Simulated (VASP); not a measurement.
A run of VASP 6.6.1 is set up as follows.

File INCAR:

```
SYSTEM = Cl
ALGO = Normal ; EDIFF = 1E-7
EDIFFG = -0.01 ; ENCUT = 500
GGA = PS ; GGA_COMPAT = .FALSE.
IBRION = 2 ; ISIF = 3
ISMEAR = 0 ; LASPH = .TRUE.
LCHARG = .FALSE. ; LREAL = .FALSE.
LWAVE = .FALSE. ; NELM = 120
NELMIN = 4 ; NSW = 100
PREC = Accurate ; SIGMA = 0.1
```

The input KPOINTS:

```
k-points
0
G
  18 18 18
  0 0 0
```

Contents of POSCAR:

```
Cl
1.0
    1.9684352584      1.1364766263      3.2149859485
   -1.9684352584      1.1364766263      3.2149859485
    0.0000000000     -2.2729532526      3.2149859485
Cl
2
Direct
    0.2500048356      0.2500048356      0.2500048356
    0.7499951644      0.7499951644      0.7499951644
```

Potentials or basis: VASP PAW PBE potentials, release 64 (Cl).

Launch:

```bash
$ cat potpaw_PBE.64/Cl/POTCAR > POTCAR
$ mpirun -np 1 vasp_std > vasp.out
```

Problem. What does it give for the band gap on the k mesh?

Solution. Zero (bands 7 and 8 overlap by 3.12 eV).

Final structure:
```
CELL_PARAMETERS angstrom
1.96844 1.13648 3.21499
-1.96844 1.13648 3.21499
0.00000 -2.27295 3.21499
ATOMIC_POSITIONS crystal
Cl 0.25000 0.25000 0.25000
Cl 0.75000 0.75000 0.75000
```

Caveat: the relaxation stopped at its first step, so nothing moved.

Time and hardware: the PBEsol cell relaxation behind this (2 atoms in its input) took 4.7 min of wall time on one MPI rank of virtual AMD Turin. The host was shared, so the time is rough.
